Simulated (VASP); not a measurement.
Bi2O (antifluorite type), 3 atoms in the cell. The structure is cubic, space group Fm-3m (No. 225). Conventional cell: a = 6.647 Å, b = 6.647 Å, c = 6.647 Å, α = 90.00°, β = 90.00°, γ = 90.00°. Bi (site symmetry -43m) has 4 O at 2.88 Å and 6 Bi at 3.32 Å within 3.8 Å. O (site symmetry m-3m) has 8 Bi at 2.88 Å within 3.8 Å. 

- Program: VASP 6.6.1
- Task: single point
- Functional: PBE
- Potentials or basis: VASP PAW PBE potentials, release 64 (Bi_d, O)
- Cutoff: 520 eV
- k mesh: 15 × 15 × 15
- Occupations: fermi-dirac, width 0.0612256 eV
- Spin: no spin polarisation
- Dipole correction: no
- Further INCAR settings: ALGO = Fast; EDIFF = 1e-06; NBANDS = 25

Potentials or basis: VASP PAW PBE potentials, release 64 (Bi_d, O).

Run with:

```bash
$ cat potpaw_PBE.64/Bi_d/POTCAR potpaw_PBE.64/O/POTCAR > POTCAR
$ mpirun -np 1 vasp_std > vasp.out
```

Hardware: 1 thread of Oxide Virtual Turin-like Processor, with other jobs on the host.

Estimate the wall time of this run.

It took 3.6 min on 1 thread of Oxide Virtual Turin-like Processor, with other jobs on the host, peak memory 0.3 GiB. Counts: scf iterations 17, k points 120.
